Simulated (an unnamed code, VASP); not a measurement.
## Two plane-wave programs on SnO

INCAR

```
SYSTEM = SnO
PREC     = Accurate       ! precision mode
ENCUT    = 520            ! plane-wave cutoff, eV
EDIFF    = 1E-6           ! SCF threshold, eV
ISMEAR   = 0              ! smearing method
SIGMA    = 0.15           ! smearing width, eV
LREAL    = .FALSE.        ! projectors in reciprocal space
LASPH    = .TRUE.         ! aspherical terms in the spheres
NELM     = 80             ! most SCF steps
ALGO     = Normal         ! electronic algorithm
ISIF     = 2              ! what is computed and relaxed
LWAVE    = .FALSE.        ! write WAVECAR
LCHARG   = .FALSE.        ! write CHGCAR
GGA      = PE             ! functional
IVDW     = 12             ! dispersion correction
NBANDS   = 28             ! bands
```

Contents of KPOINTS:

```
Automatic mesh
0
G
  12 12 10
  0 0 0
```

Contents of POSCAR:

```
SnO
1.0
    3.8370962941      0.0000000000      0.0000000000
    0.0000000000      3.8370962941      0.1438911110
    0.0000000000      0.1785798656      4.7621297486
Sn O
2 2
Direct
    0.0000000000      0.5000000000      0.2432421493
    0.5000000000      0.0000000000      0.7567578507
    0.0000000000      0.0000000000      0.0000000000
    0.5000000000      0.5000000000      0.0000000000
```

Input for the unnamed code:

```yaml
crystal:
  lattice:
    - [3.8370962941, 0.0, 0.0]
    - [0.0, 3.8370962941, 0.143891111]
    - [0.0, 0.1785798656, 4.7621297486]
  atoms:
    - { symbol: Sn, position: [0.0, 0.5, 0.2432421493] }
    - { symbol: Sn, position: [0.5, 0.0, 0.7567578507] }
    - { symbol: O, position: [0.0, 0.0, 0.0] }
    - { symbol: O, position: [0.5, 0.5, 0.0] }
basis:
  ecutwfc: 420
kpoints:
  mp_grid: { grid: [12, 12, 10] }
hamiltonian:
  xc: pbe
  dispersion: d3bj
scf:
  occupations: { method: gaussian, width: 0.15 }
output:
  forces: true
  stress: true
  eigenvalues: true
```

Change from the starting cell: strain +0.0750 x Voigt [0, 0, 0, 1, 0, 0], atoms carried along.

Alike in both runs: task single point; functional PBE; dispersion D3(BJ); k mesh 12 × 12 × 10; occupations gaussian, width 0.15 eV; no spin polarisation.

```csv
,VASP,unnamed code
version,VASP 6.6.1,unnamed code
potentials or method,"VASP PAW PBE potentials, release 64 (Sn_d, O)","scalar-relativistic, plane waves, PAW"
plane-wave cutoff (eV),520,420
valence electrons in the cell,40,40
```

|  | VASP | unnamed code | unnamed code less VASP |
| --- | --- | --- | --- |
| pressure (GPa) | 0.9 | 0.7 | -0.21 |
| traceless stress, the component that is largest in VASP (GPa) | -4.00 | -3.91 | +0.093 |
| rms of the force components (eV/Å) | 0.217 | 0.198 | -0.0191 |

Atom by atom the forces differ by 0.034 eV/Å (rms over components).

Run times:

|  | unnamed code | VASP |
| --- | --- | --- |
| wall time | 31 s | not given |
| run on | 1 thread | 1 core |
| processor | Arm Neoverse V2 | Intel Xeon Platinum 8488C (Sapphire Rapids) |
| launch command | `dft run input.yaml --threads 1 --pin off --max-ram 2560MiB --backend cpu --events-out ev --progress --plain --runs-dir out` | `mpirun -np 1 vasp_std > vasp.out` |

Each run was timed once on a shared host, so it is rough. A run may also have computed things that aren't shown. The unnamed code was a development build. These times show the scale of the cost.
